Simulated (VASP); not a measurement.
# ZrC in VASP: notebook

ZrC is run at these levels: PBE; tasks: single point.

Program: VASP 6.6.1. These are calculated values, not measurements. Logs are shortened: lines on timing, memory, paths and dates and some standing lists are left out, and cuts for length are marked.

## Step 1: The cell of the first run

Symmetry: P3m1, No. 156, trigonal system. Conventional cell: a = 3.335 Å, b = 3.335 Å, c = 5.282 Å, α = 90.00°, β = 90.00°, γ = 120.00°. Zr (site symmetry 3m) has 6 C at 2.29 to 2.34 Å within 3.0 Å. Zr (site symmetry 3m) has 6 C at 2.35 to 2.36 Å within 3.1 Å. Within 3.0 Å of C (site symmetry 3m) lie 6 Zr at 2.29 to 2.35 Å and 2 C at 2.58 to 2.70 Å. Within 3.1 Å of C (site symmetry 3m) lie 6 Zr at 2.34 to 2.36 Å and 2 C at 2.58 to 2.70 Å.

## Step 2: Single point, PBE (strained and its atoms moved)

Contents of INCAR:

```
  PREC = Accurate
  ENCUT = 520
  EDIFF = 1E-6
  ISMEAR = 0
  SIGMA = 0.1
  LREAL = False
  LASPH = True
  NELM = 60
  ALGO = Normal
  ISIF = 2
  LWAVE = False
  LCHARG = False
  GGA = PE
  NBANDS = 24
```

Contents of KPOINTS:

```
regular mesh
0
Gamma
  12 12 8
```

Contents of POSCAR:

```
ZrC
1.0
    3.3351438509      0.0000000000      0.0000000000
   -1.6675719255      2.8883193002      0.0000000000
    0.0000000000      0.0000000000      5.2815360147
Zr C
2 2
Direct
    0.3333333300      0.6666666700      0.2435340654
    0.6666666700      0.3333333300      0.7536947249
    0.0000000000      0.0000000000      0.0072738473
    0.0000000000      0.0000000000      0.4954973623
```

Potentials or basis: VASP PAW PBE potentials, release 64 (Zr_sv, C).

The run is started by

```console
$ cat potpaw_PBE.64/Zr_sv/POTCAR potpaw_PBE.64/C/POTCAR > POTCAR
$ mpirun -np 1 vasp_std > vasp.out
```

OUTCAR:

```text
PREC = Accurate
   ENCUT = 520
   EDIFF = 1E-6
   ISMEAR = 0
   LREAL = False
   LASPH = True
   NELM = 60
   ISIF = 2
   GGA = PE

 ion  position               nearest neighbor table
   1  0.333  0.667  0.244-   3 2.29   3 2.29   3 2.29   4 2.34   4 2.34   4 2.34   2 3.23   2 3.23
                             2 3.23   2 3.31   2 3.31   2 3.31
   2  0.667  0.333  0.754-   3 2.35   3 2.35   3 2.35   4 2.36   4 2.36   4 2.36   1 3.23   1 3.23
                             1 3.23   1 3.31   1 3.31   1 3.31
   3  0.000  0.000  0.007-   1 2.29   1 2.29   1 2.29   2 2.35   2 2.35   2 2.35
   4  0.000  0.000  0.495-   1 2.34   1 2.34   1 2.34   2 2.36   2 2.36   2 2.36

  LATTYP: Found a hexagonal cell.
 ALAT       =     3.3351438509
 C/A-ratio  =     1.5836006634

  Lattice vectors:

 A1 = (   3.3351438509,   0.0000000000,   0.0000000000)
 A2 = (  -1.6675719255,   2.8883193002,   0.0000000000)
 A3 = (   0.0000000000,   0.0000000000,   5.2815360147)

Analysis of symmetry for initial positions (statically):
=====================================================================
 Subroutine PRICEL returns:
 Original cell was already a primitive cell.

 Routine SETGRP: Setting up the symmetry group for a
 hexagonal supercell.

 Subroutine GETGRP returns: Found  6 space group operations
 (whereof  6 operations were pure point group operations)
 out of a pool of 24 trial point group operations.

The static configuration has the point symmetry C_3v.

Analysis of symmetry for dynamics (positions and initial velocities):
=====================================================================
 Subroutine PRICEL returns:
 Original cell was already a primitive cell.

 Routine SETGRP: Setting up the symmetry group for a
 hexagonal supercell.

 Subroutine GETGRP returns: Found  6 space group operations
 (whereof  6 operations were pure point group operations)
 out of a pool of 24 trial point group operations.

The dynamic configuration has the point symmetry C_3v.

 Subroutine INISYM returns: Found  6 space group operations
 (whereof  6 operations are pure point group operations),
 and found     1 'primitive' translations

----------------------------------------------------------------------------------------

                                     Primitive cell

  volume of cell :      50.8768

  direct lattice vectors                    reciprocal lattice vectors
     3.335143851  0.000000000  0.000000000     0.299837142  0.173111055  0.000000000
    -1.667571926  2.888319300  0.000000000     0.000000000  0.346222109  0.000000000
     0.000000000  0.000000000  5.281536015     0.000000000  0.000000000  0.189338858

  length of vectors
     3.335143851  3.335143851  5.281536015     0.346222109  0.346222109  0.189338858

  position of ions in fractional coordinates (direct lattice)
     0.333333330  0.666666670  0.243534065
     0.666666670  0.333333330  0.753694725
     0.000000000  0.000000000  0.007273847
     0.000000000  0.000000000  0.495497362

  ion indices of the primitive-cell ions
   primitive index   ion index
                 1           1
                 2           2
                 3           3
                 4           4

----------------------------------------------------------------------------------------

 KPOINTS: regular mesh

Automatic generation of k-mesh.
 Grid dimensions read from file:
 generate k-points for:   12   12    8

 Generating k-lattice:

  Cartesian coordinates                     Fractional coordinates (reciprocal lattice)
     0.024986428  0.014425921  0.000000000     0.083333333 -0.000000000  0.000000000
     0.000000000  0.028851842  0.000000000     0.000000000  0.083333333  0.000000000
     0.000000000  0.000000000  0.023667357     0.000000000  0.000000000  0.125000000

  Length of vectors
     0.028851842  0.028851842  0.023667357

  Shift w.r.t. Gamma in fractional coordinates (k-lattice)
     0.000000000  0.000000000  0.000000000

 Subroutine IBZKPT returns following result:
 ===========================================

 Found    131 irreducible k-points:

 Following reciprocal coordinates:
            Coordinates               Weight
  0.000000  0.000000  0.000000      1.000000
  0.083333  0.000000  0.000000      6.000000
  0.166667 -0.000000  0.000000      6.000000
  0.250000 -0.000000  0.000000      6.000000
  0.333333  0.000000  0.000000      6.000000
  0.416667 -0.000000  0.000000      6.000000
[... 16 lines left out ...]
  0.166667 -0.000000  0.125000      6.000000
  0.000000  0.166667  0.125000      6.000000
 [... further k-points ...]
   k-points           NKPTS =    131   k-points in BZ     NKDIM =    131   number of bands    NBANDS=     24
   number of dos      NEDOS =    301   number of ions     NIONS =      4
   total plane-waves  NPLWV =  31360
   dimension x,y,z NGX =    28 NGY =   28 NGZ =   40
   dimension x,y,z NGXF=    56 NGYF=   56 NGZF=   80
   ions per type =               2   2
   NGX,Y,Z   is equivalent  to a cutoff of  13.96, 13.96, 12.59 a.u.
   NGXF,Y,Z  is equivalent  to a cutoff of  27.91, 27.91, 25.18 a.u.
 SYSTEM =  unknown system
   PREC   = accura    normal or accurate (medium, high low for compatibility)
   ISTART =      0    job   : 0-new  1-cont  2-samecut
   ICHARG =      2    charge: 1-file 2-atom 10-const
   ISPIN  =      1    spin polarized calculation?
   LNONCOLLINEAR =      F non collinear calculations
   LSORBIT =      F    spin-orbit coupling
   LASPH  =      T    aspherical Exc in radial PAW
   ENCUT  =  520.0 eV  38.22 Ry    6.18 a.u.   6.20  6.20  9.82*2*pi/ulx,y,z
   NELM   =     60;   NELMIN=  2; NELMDL= -5     # of ELM steps
   EDIFF  = 0.1E-05   stopping-criterion for ELM
   LREAL  =      F    real-space projection
   EDIFFG = 0.1E-04   stopping-criterion for IOM
   NSW    =      0    number of steps for IOM
   IBRION =     -1    ionic relax: 0-MD 1-quasi-New 2-CG
   NFREE  =      0    steps in history (QN), initial steepest desc. (CG)
   ISIF   =      2    stress and relaxation
   ISYM   =      2    0-nonsym 1-usesym 2-fastsym
   POTIM  = 0.5000    time-step for ionic-motion
   TEBEG  =    0.0;   TEEND  =   0.0 temperature during run
   PSTRESS=    0.0 pullay stress
   NELECT =      32.0000    total number of electrons
   NUPDOWN=      -1.0000    fix difference up-down
   EMIN   =  10.00;   EMAX   =-10.00  energy-range for DOS
   EFERMI =   0.00;   METHOD = LEGACY
   ISMEAR =     0;   SIGMA  =   0.10  broadening in eV -4-tet -1-fermi 0-gaus
   EFERMI_NEDOS =   21; number of points for ismear=-14 and -15
   IALGO  =     38    algorithm
   IMIX   =      4    mixing-type and parameters
     AMIX     =   0.40;   BMIX     =  1.00
     AMIX_MAG =   1.60;   BMIX_MAG =  1.00
  volume/ion in A,a.u.               =      12.72        85.83
  Fermi-wavevector in a.u.,A,eV,Ry     =   1.402657  2.650637 26.768737  1.967447
  Thomas-Fermi vector in A             =   2.525397
   LORBIT       =      0    0 simple, 1 ext, 2 COOP (PROOUT), +10 PAW based schemes
   GGA     = PE    functional components
   LHFCALC =     F    Hartree Fock is set to
   AEXX    =    0.0000 exact exchange contribution
   IVDW    =     0    specifies the selected vdW correction
   LEPSILON=     F    determine dielectric tensor
   LRPA    =     F    only Hartree local field effects (RPA)
 non-spin polarized calculation
 Gauss-broadening in eV      SIGMA  =   0.10
  energy-cutoff  :      520.00
  volume of cell :       50.88
 maximum number of plane-waves:      1400
 NGX is ok and might be reduce to    28

 number of electron      32.0000000 magnetization

 Free energy of the ion-electron system (eV)
  ---------------------------------------------------
  ext. energy  EPLUGINS =         0.00000000
  ---------------------------------------------------
  free energy    TOTEN  =       -38.18635751 eV

  energy without entropy =      -38.18296247  energy(sigma->0) =      -38.18465999

 E-fermi :  10.2794     XC(G=0): -12.2350

 val. band max:       10.2550833047   @ k =   0.2500   0.2500   0.2500
 cond. band min:      10.2981238972   @ k =   0.1667   0.0833   0.2500
 fundamental gap:      0.0430405925
 Fermi energy:        10.2793838376

 k-point     1 :       0.0000    0.0000    0.0000
  band No.  band energies     occupation
      1     -38.1153      2.00000
      2     -37.9386      2.00000
      3     -16.7185      2.00000
      4     -15.9376      2.00000
      5     -15.9376      2.00000
      6     -15.7958      2.00000
[... 16 lines left out ...]
     23      14.7338      0.00000
     24      17.7389      0.00000

 k-point     2 :       0.0833    0.0000    0.0000
  band No.  band energies     occupation
      1     -38.1096      2.00000
      2     -37.9355      2.00000
      3     -16.6962      2.00000
      4     -15.9846      2.00000
      5     -15.9534      2.00000
      6     -15.8414      2.00000
[... 16 lines left out ...]
     23      15.0941      0.00000
     24      17.4195      0.00000

 k-point     3 :       0.1667   -0.0000    0.0000
  band No.  band energies     occupation
      1     -38.0938      2.00000
      2     -37.9271      2.00000
      3     -16.6327      2.00000
      4     -16.1137      2.00000
      5     -15.9944      2.00000
      6     -15.9603      2.00000
[... 16 lines left out ...]
     23      15.9037      0.00000
     24      16.6506      0.00000
[... 514 lines left out ...]
 k-point    23 :       0.1667   -0.0000    0.1250
  band No.  band energies     occupation
      1     -38.0911      2.00000
      2     -37.9298      2.00000
      3     -16.6078      2.00000
      4     -16.1131      2.00000
      5     -15.9895      2.00000
      6     -15.9709      2.00000
[... 16 lines left out ...]
     23      15.8319      0.00000
     24      16.4667      0.00000

 k-point    24 :       0.0000    0.1667    0.1250
  band No.  band energies     occupation
      1     -38.0911      2.00000
      2     -37.9298      2.00000
      3     -16.6084      2.00000
      4     -16.1055      2.00000
      5     -15.9899      2.00000
      6     -15.9795      2.00000
[... 16 lines left out ...]
     23      15.9180      0.00000
     24      16.5171      0.00000

 [... further k-points ...]

------------------------ aborting loop because EDIFF is reached ----------------------------------------

  FORCE on cell =-STRESS in cart. coord.  units (eV):
  Direction    XX          YY          ZZ          XY          YZ          ZX
  --------------------------------------------------------------------------------------
  -------------------------------------------------------------------------------------
  Total        2.2235575      2.2235575      1.4680280     -0.0000000      0.0000000      0.0000000
  in kB       70.0227118     70.0227118     46.2301068     -0.0000000      0.0000000      0.0000000
  external PRESSURE =      62.0918434 kB  Pullay stress =       0.0000000 kB

 VOLUME and BASIS-vectors are now :
 -----------------------------------------------------------------------------
  energy-cutoff  :      520.00
  volume of cell :       50.88
      direct lattice vectors                 reciprocal lattice vectors
     3.335143851  0.000000000  0.000000000     0.299837142  0.173111055  0.000000000
    -1.667571926  2.888319300  0.000000000     0.000000000  0.346222109  0.000000000
     0.000000000  0.000000000  5.281536015     0.000000000  0.000000000  0.189338858

 POSITION                                       TOTAL-FORCE (eV/Angst)
 -----------------------------------------------------------------------------------
     -0.00000      1.92555      1.28623        -0.000000      0.000000      0.998556
      1.66757      0.96277      3.98067         0.000000     -0.000000     -0.799625
      0.00000      0.00000      0.03842         0.000000     -0.000000     -0.579656
      0.00000      0.00000      2.61699         0.000000     -0.000000      0.380725
 -----------------------------------------------------------------------------------
    total drift:                               -0.000000      0.000000      0.000065

  FREE ENERGIE OF THE ION-ELECTRON SYSTEM (eV)
  ---------------------------------------------------
  free  energy   TOTEN  =       -38.1863575143 eV

  energy  without entropy=      -38.1829624699  energy(sigma->0) =      -38.18465999
```

Wall time 3.9 min (1 thread of Intel Xeon Platinum 8259CL at 2.50GHz (Skylake/Cascade Lake), shared host); peak memory 0.27 GiB.

Results:

```yaml
Free_energy: -38.1864 eV
Pressure: 6.2 GPa
Largest_force: 0.999 eV/Å
Band_gap_on_the_k_mesh: zero (bands 16 and 17 overlap by 1.18 eV)
```

Forces in eV/Å, atoms in the order of the input:
```
Zr   0.000  0.000  0.999
Zr   0.000  0.000 -0.800
C    0.000  0.000 -0.580
C    0.000  0.000  0.381
```

Levels at points of the mesh, in eV from the Fermi level:
| k point | band 12 | band 13 | band 14 | band 15 | band 16 | band 17 | band 18 | band 19 | band 20 | band 21 |
| --- | --- | --- | --- | --- | --- | --- | --- | --- | --- | --- |
| (0.00, 0.00, 0.00) | -2.98 | -2.98 | -1.22 | -1.22 | 0.75 | 1.13 | 1.13 | 1.67 | 1.67 | 2.11 |
| (0.50, 0.00, 0.00) | -3.57 | -3.41 | -3.08 | -1.64 | -0.83 | 1.28 | 4.16 | 4.25 | 4.30 | 4.69 |
| (0.00, 0.00, 0.50) | -2.75 | -2.74 | -2.74 | -2.41 | -2.41 | 3.30 | 3.30 | 3.43 | 3.43 | 3.77 |
| (0.50, 0.00, 0.50) | -3.68 | -3.12 | -2.87 | -2.39 | -2.12 | 1.21 | 1.54 | 4.06 | 4.22 | 4.74 |

Caveat: the cell differs from its parent crystal (strained and its atoms moved); the cell stands under pressure.

(Continued in part 2 of 2.)

The gap in the log of VASP goes by the Fermi energy; the results here count the filled bands.